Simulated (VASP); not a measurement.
# NiO (Fm-3m) in VASP: notebook

The runs below take NiO through single point, with PBEsol+U.

All numbers are computed with VASP 6.6.1; they aren't measurements. Logs are shortened: lines on timing, memory, paths and dates and some standing lists are left out, and cuts for length are marked.

## 1. The cell of the first run

It takes space group Fm-3m (No. 225, cubic). Conventional cell: a = 4.183 Å, b = 4.183 Å, c = 4.183 Å, α = 90.00°, β = 90.00°, γ = 90.00°. Within 2.8 Å of Ni (site symmetry m-3m) lie 6 O at 2.09 Å. O (site symmetry m-3m) has 6 Ni at 2.09 Å within 2.8 Å.

## 2. Single point, PBEsol+U, collinear spin, ferromagnetic start

The input, INCAR:

```
  PREC = Accurate
  ENCUT = 600
  EDIFF = 1E-6
  ISMEAR = 0
  SIGMA = 0.05
  LREAL = F
  LASPH = T
  NELM = 200
  ALGO = Normal
  ISIF = 2
  LWAVE = F
  LCHARG = F
  ISPIN = 2
  MAGMOM = 1.81 0.32
  LORBIT = 11
  LMAXMIX = 4
  LDAU = T
  LDAUTYPE = 1
  LDAUL = 2 -1
  LDAUU = 3 0
  LDAUJ = 0.7 0
  LDAUPRINT = 1
  GGA = PS
  NBANDS = 19
  GGA_COMPAT = F
```

The input, KPOINTS:

```
regular mesh
0
Gamma
  8 8 8
```

The input, POSCAR:

```
NiO
1.0
    0.0000000000      2.0913095100      2.0913095100
    2.0913095100      0.0000000000      2.0913095100
    2.0913095100      2.0913095100      0.0000000000
Ni O
1 1
Direct
    0.0000000000      0.0000000000      0.0000000000
    0.5000000000      0.5000000000      0.5000000000
```

Potentials or basis: VASP PAW PBE potentials, release 64 (Ni, O).

Launch:

```console
$ cat potpaw_PBE.64/Ni/POTCAR potpaw_PBE.64/O/POTCAR > POTCAR
$ mpirun -np 1 vasp_std > vasp.out
```

OUTCAR:

```text
PREC = Accurate
   ENCUT = 600
   EDIFF = 1E-6
   ISMEAR = 0
   LREAL = F
   LASPH = T
   NELM = 200
   ISIF = 2
   ISPIN = 2
   LORBIT = 11
   GGA = PS

 ion  position               nearest neighbor table
   1  0.000  0.000  0.000-   2 2.09   2 2.09   2 2.09   2 2.09   2 2.09   2 2.09
   2  0.500  0.500  0.500-   1 2.09   1 2.09   1 2.09   1 2.09   1 2.09   1 2.09

  LATTYP: Found a face centered cubic cell.
 ALAT       =     4.1826190200

  Lattice vectors:

 A1 = (   0.0000000000,   2.0913095100,   2.0913095100)
 A2 = (   2.0913095100,   0.0000000000,   2.0913095100)
 A3 = (   2.0913095100,   2.0913095100,   0.0000000000)

Analysis of symmetry for initial positions (statically):
=====================================================================
 Subroutine PRICEL returns:
 Original cell was already a primitive cell.

 Routine SETGRP: Setting up the symmetry group for a
 face centered cubic supercell.

 Subroutine GETGRP returns: Found 48 space group operations
 (whereof 48 operations were pure point group operations)
 out of a pool of 48 trial point group operations.

The static configuration has the point symmetry O_h .

Analysis of symmetry for dynamics (positions and initial velocities):
=====================================================================
 Subroutine PRICEL returns:
 Original cell was already a primitive cell.

 Routine SETGRP: Setting up the symmetry group for a
 face centered cubic supercell.

 Subroutine GETGRP returns: Found 48 space group operations
 (whereof 48 operations were pure point group operations)
 out of a pool of 48 trial point group operations.

The dynamic configuration has the point symmetry O_h .

Analysis of structural, dynamic, and magnetic symmetry:
=====================================================================
 Subroutine PRICEL returns:
 Original cell was already a primitive cell.

[... 172 lines left out ...]
  o =  0.1877  v =  0.0000  0.0000  0.0000  0.0000  0.0000  0.0000  0.0000  1.0000 -0.0000  0.0050      0.0000  0.0000  0.0000  0.0000  0.0000  0.0000  0.0000  0.0000  0.0000  0.0000
  o =  0.9683  v =  0.0000  0.0000  0.0000  0.0000  0.0000  1.0000  0.0000  0.0000  0.0000  0.0000      0.0000  0.0000  0.0000  0.0000  0.0000  0.0000  0.0000  0.0000  0.0000  0.0000
  o =  0.9683  v =  0.0000  0.0000  0.0000  0.0000  0.0000  0.0000 -0.7946  0.0000  0.6072 -0.0000      0.0000  0.0000  0.0000  0.0000  0.0000  0.0000  0.0000  0.0000  0.0000  0.0000
  o =  0.9683  v =  0.0000  0.0000  0.0000  0.0000  0.0000  0.0000 -0.6072  0.0000 -0.7946 -0.0000      0.0000  0.0000  0.0000  0.0000  0.0000  0.0000  0.0000  0.0000  0.0000  0.0000
  o =  0.9702  v =  0.0000 -0.8431 -0.0000 -0.5378 -0.0000  0.0000  0.0000  0.0000  0.0000  0.0000      0.0000  0.0000  0.0000  0.0000  0.0000  0.0000  0.0000  0.0000  0.0000  0.0000
  o =  0.9702  v =  0.0000 -0.5378 -0.0000  0.8431  0.0000  0.0000  0.0000  0.0000  0.0000  0.0000      0.0000  0.0000  0.0000  0.0000  0.0000  0.0000  0.0000  0.0000  0.0000  0.0000
  o =  0.9702  v =  1.0000  0.0000  0.0000  0.0000  0.0000  0.0000  0.0000  0.0000  0.0000  0.0000      0.0000  0.0000  0.0000  0.0000  0.0000  0.0000  0.0000  0.0000  0.0000  0.0000
  o =  1.0210  v =  0.0000 -0.0000  0.9998  0.0000 -0.0221  0.0000  0.0000  0.0000  0.0000  0.0000      0.0000  0.0000  0.0000  0.0000  0.0000  0.0000  0.0000  0.0000  0.0000  0.0000
  o =  1.0210  v =  0.0000  0.0000 -0.0221  0.0000 -0.9998  0.0000  0.0000  0.0000  0.0000  0.0000      0.0000  0.0000  0.0000  0.0000  0.0000  0.0000  0.0000  0.0000  0.0000  0.0000

 number of electron      16.0000005 magnetization       1.9998495

 Free energy of the ion-electron system (eV)
  ---------------------------------------------------
  ext. energy  EPLUGINS =         0.00000000
  ---------------------------------------------------
  free energy    TOTEN  =       -11.94009810 eV

  energy without entropy =      -11.94009810  energy(sigma->0) =      -11.94009810

 E-fermi :   7.4465     XC(G=0): -12.8988

 val. band max:        7.2170448061   @ k =   0.5000   0.0000   0.0000
 cond. band min:       7.8632070846   @ k =   0.0000   0.0000   0.0000
 fundamental gap:      0.6461622785
 Fermi energy:         7.4464759271

 spin component 1

 k-point     1 :       0.0000    0.0000    0.0000
  band No.  band energies     occupation
      1     -12.3787      1.00000
      2       2.5979      1.00000
      3       2.5979      1.00000
      4       3.8394      1.00000
      5       3.8394      1.00000
      6       3.8394      1.00000
[... 1049 lines left out ...]
     18      38.6644      0.00000
     19      39.5751      0.00000

 [... further k-points ...]

------------------------ aborting loop because EDIFF is reached ----------------------------------------

  FORCE on cell =-STRESS in cart. coord.  units (eV):
  Direction    XX          YY          ZZ          XY          YZ          ZX
  --------------------------------------------------------------------------------------
  -------------------------------------------------------------------------------------
  Total       -0.5027168     -0.5027168     -0.5027168      0.0000000      0.0000000     -0.0000000
  in kB      -44.0300356    -44.0300356    -44.0300356      0.0000000      0.0000000     -0.0000000
  external PRESSURE =     -44.0300356 kB  Pullay stress =       0.0000000 kB

 VOLUME and BASIS-vectors are now :
 -----------------------------------------------------------------------------
  energy-cutoff  :      600.00
  volume of cell :       18.29
      direct lattice vectors                 reciprocal lattice vectors
     0.000000000  2.091309510  2.091309510    -0.239084649  0.239084649  0.239084649
     2.091309510  0.000000000  2.091309510     0.239084649 -0.239084649  0.239084649
     2.091309510  2.091309510  0.000000000     0.239084649  0.239084649 -0.239084649

 POSITION                                       TOTAL-FORCE (eV/Angst)
 -----------------------------------------------------------------------------------
      0.00000      0.00000      0.00000         0.000000     -0.000000      0.000000
      2.09131      2.09131      2.09131        -0.000000      0.000000      0.000000
 -----------------------------------------------------------------------------------
    total drift:                                0.000000     -0.000000     -0.000000

  FREE ENERGIE OF THE ION-ELECTRON SYSTEM (eV)
  ---------------------------------------------------
  free  energy   TOTEN  =       -11.9400981045 eV

  energy  without entropy=      -11.9400981045  energy(sigma->0) =      -11.94009810

 total charge

# of ion       s       p       d       tot
------------------------------------------
    1        0.344   0.421   8.207   8.972
    2        1.541   3.440   0.000   4.980
--------------------------------------------------
tot          1.885   3.861   8.207  13.952

 magnetization (x)

# of ion       s       p       d       tot
------------------------------------------
    1        0.011   0.014   1.672   1.697
    2        0.025   0.239   0.000   0.264
--------------------------------------------------
tot          0.036   0.253   1.672   1.961
```

OSZICAR:

```text
N       E                     dE             d eps       ncg     rms          rms(c)
DAV:   1     0.955425072965E+02    0.95543E+02   -0.79431E+03  2316   0.117E+03
DAV:   2    -0.680814144740E+01   -0.10235E+03   -0.88812E+02  2276   0.255E+02
DAV:   3    -0.129685973022E+02   -0.61605E+01   -0.59482E+01  2503   0.631E+01
DAV:   4    -0.130280128103E+02   -0.59416E-01   -0.59361E-01  2409   0.590E+00
DAV:   5    -0.130287932113E+02   -0.78040E-03   -0.78035E-03  2507   0.680E-01    0.150E+01
DAV:   6    -0.123000849927E+02    0.72871E+00   -0.12662E+01  2625   0.630E+01    0.176E+01
DAV:   7    -0.118211199110E+02    0.47897E+00   -0.18763E+00  2596   0.361E+01    0.799E+00
DAV:   8    -0.119214312786E+02   -0.10031E+00   -0.19643E-01  2669   0.620E+00    0.490E+00
DAV:   9    -0.119352254680E+02   -0.13794E-01   -0.38587E-02  2850   0.600E+00    0.734E-01
DAV:  10    -0.119404014694E+02   -0.51760E-02   -0.14497E-02  2585   0.225E+00    0.287E-01
DAV:  11    -0.119400114136E+02    0.39006E-03   -0.35317E-03  2932   0.109E+00    0.749E-02
DAV:  12    -0.119400759422E+02   -0.64529E-04   -0.43570E-04  2382   0.183E-01    0.447E-02
DAV:  13    -0.119400923056E+02   -0.16363E-04   -0.25227E-05  3003   0.121E-01    0.236E-02
DAV:  14    -0.119400976690E+02   -0.53634E-05   -0.92666E-06  2408   0.303E-02    0.617E-03
DAV:  15    -0.119400981045E+02   -0.43545E-06   -0.49107E-07  1453   0.149E-02
   1 F= -.11940098E+02 E0= -.11940098E+02  d E =-.157685E-12  mag=     2.0000
```

It took 21 s on 1 thread of Intel Xeon (Emerald Rapids), shared host; peak memory 0.16 GiB.

What came out:

```yaml
Free_energy: -11.9401 eV
Pressure: -4.4 GPa
Band_gap_on_the_k_mesh: 0.65 eV (least direct gap 1.62 eV)
Net_moment: 2.00 μB per cell
Site_moments: Ni +1.70; O +0.26 μB
Valence_electrons_inside_the_program's_atomic_spheres: Ni 8.97; O 4.98
```

Levels at points of the mesh, in eV from the valence-band top:
Spin up:
| k point | band 7 | band 8 | band 9 | band 10 | band 11 | band 12 |
| --- | --- | --- | --- | --- | --- | --- |
| (0.00, 0.00, 0.00) | -2.26 | -2.26 | -2.26 | 1.94 | 18.08 | 18.60 |
| (0.50, 0.00, 0.00) | -1.99 | 0.00 | 0.00 | 5.92 | 10.38 | 14.23 |
| (0.50, 0.50, 0.00) | -3.62 | -2.44 | -2.44 | 6.35 | 11.03 | 11.95 |
Spin down:
```tsv
k point	band 5	band 6	band 7	band 8	band 9	band 10
(0.00, 0.00, 0.00)	-1.74	-1.74	-1.74	0.65	0.65	2.33
(0.50, 0.00, 0.00)	-1.65	-1.65	-1.27	3.31	3.31	6.12
(0.50, 0.50, 0.00)	-3.14	-1.70	-1.70	1.08	1.60	6.91
```

Eigenvalues of the final occupation matrices:
```tsv
site	spin	trace	eigenvalues
site 1 d	1	4.95	0.97 0.97 0.97 1.02 1.02
site 1 d	2	3.28	0.19 0.19 0.97 0.97 0.97
```

Caveat: the cell stands under tension; the PAW data sets were made with another functional, which shifts forces and pressure a little; a cell with one magnetic atom can't hold antiferromagnetic order, which such compounds often take. A k mesh can miss the band edges.

## 3. Single point, PBEsol+U, collinear spin, ferromagnetic start

The input, INCAR:

```
SYSTEM = NiO
PREC = Accurate
ENCUT = 600
EDIFF = 1E-6
ISMEAR = 0
SIGMA = 0.05
LREAL = .False.
LASPH = .True.
NELM = 200
ALGO = Normal
ISIF = 2
LWAVE = .False.
LCHARG = .False.
ISPIN = 2
MAGMOM = 1.81 0.32
LORBIT = 11
LMAXMIX = 4
LDAU = .True.
LDAUTYPE = 1
LDAUL = 2 -1
LDAUU = 3 0
LDAUJ = 0.7 0
LDAUPRINT = 1
GGA = PS
NBANDS = 19
GGA_COMPAT = .False.
```

The input, KPOINTS:

```
Automatic mesh
0
Gamma
  8 8 8
  0 0 0
```

POSCAR is that of step 2.

Potentials or basis: VASP PAW PBE potentials, release 64 (Ni, O).

Launch:

```console
$ cat potpaw_PBE.64/Ni/POTCAR potpaw_PBE.64/O/POTCAR > POTCAR
$ mpirun -np 1 vasp_std > vasp.out
```

Wall time 37 s (1 thread of Intel Xeon 8481C, shared host); peak memory 0.16 GiB.

Results (log left out):

- Free energy: -11.9401 eV
- Pressure: -4.4 GPa
- Band gap on the k mesh: 0.65 eV (least direct gap 1.62 eV)
- Net moment: 2.00 μB per cell
- Site moments: Ni +1.70; O +0.26 μB
- Valence electrons inside the program's atomic spheres: Ni 8.97; O 4.98

Levels at points of the mesh, in eV from the valence-band top:
Spin up:
| k point | band 5 | band 6 | band 7 | band 8 | band 9 | band 10 | band 11 | band 12 | band 13 | band 14 |
| --- | --- | --- | --- | --- | --- | --- | --- | --- | --- | --- |
| (0.00, 0.00, 0.00) | -3.38 | -3.38 | -2.26 | -2.26 | -2.26 | 1.94 | 18.08 | 18.60 | 18.60 | 18.60 |
| (0.50, 0.00, 0.00) | -2.80 | -2.80 | -1.99 | 0.00 | 0.00 | 5.92 | 10.38 | 14.23 | 14.23 | 21.08 |
| (0.50, 0.50, 0.00) | -3.66 | -3.62 | -3.62 | -2.44 | -2.44 | 6.35 | 11.03 | 11.95 | 16.91 | 16.91 |
Spin down:
```tsv
k point	band 4	band 5	band 6	band 7	band 8	band 9	band 10	band 11
(0.00, 0.00, 0.00)	-2.73	-1.74	-1.74	-1.74	0.65	0.65	2.33	18.05
(0.50, 0.00, 0.00)	-4.07	-1.65	-1.65	-1.27	3.31	3.31	6.12	10.93
(0.50, 0.50, 0.00)	-3.14	-3.14	-1.70	-1.70	1.08	1.60	6.91	11.41
```

Eigenvalues of the final occupation matrices:
| site | spin | trace | eigenvalues |
| --- | --- | --- | --- |
| site 1 d | 1 | 4.95 | 0.97 0.97 0.97 1.02 1.02 |
| site 1 d | 2 | 3.28 | 0.19 0.19 0.97 0.97 0.97 |

Caveat: the cell stands under tension; the PAW data sets were made with another functional, which shifts forces and pressure a little; a cell with one magnetic atom can't hold antiferromagnetic order, which such compounds often take.
